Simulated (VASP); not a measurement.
W3C: single point with PBE

The system is W3C, a slab with vacuum.

```
W C
1.0
     2.75716    0.00000    0.00000
    -0.91905    2.59948    0.00000
     0.00000    0.00000   19.85622
W C
3 1
Direct
  0.50000 0.50000 0.20145
  0.00000 0.00000 0.31114
  0.50000 0.50000 0.42084
  0.83333 0.83333 0.49962
```

```json
{
  "Program": "VASP 6.6.1",
  "Task": "single point",
  "Functional": "PBE",
  "Potentials or basis": "VASP PAW PBE potentials, release 64 (W_sv, C)",
  "Cutoff": "520 eV",
  "k mesh": "10 × 10 × 1",
  "Occupations": "gaussian, width 0.1 eV",
  "Spin": "no spin polarisation",
  "Dipole correction": "yes",
  "Further INCAR settings": "ALGO = Normal; EDIFF = 1e-06; NBANDS = 31"
}
```

```
Largest force          : 1.740 eV/Å
Band gap on the k mesh : zero (bands 23 and 24 overlap by 1.42 eV)
```

Forces in eV/Å, atoms in the order of the input:
```
W    0.137  0.194  0.048
W   -0.348 -0.492 -1.156
W   -0.793 -1.121  1.027
C    1.003  1.419  0.081
```

Levels at points of the mesh, in eV from the Fermi level:
```tsv
k point	band 20	band 21	band 22	band 23	band 24	band 25	band 26	band 27
(0.00, 0.00, 0.00)	-1.44	-1.44	-1.17	-0.23	0.11	1.02	1.71	2.01
(0.50, 0.00, 0.00)	-2.31	-1.29	-0.41	0.63	1.62	1.79	2.19	2.58
(0.50, 0.50, 0.00)	-2.03	-1.28	-0.06	0.99	1.29	1.94	3.04	3.38
```

Run time: 4.9 min on 1 thread of Intel(R) Xeon(R) 6975P-C (Granite Rapids) (shared host), peak memory 0.34 GiB.

Caveat: spin-orbit coupling is left out, which moves the levels of the heavy elements.
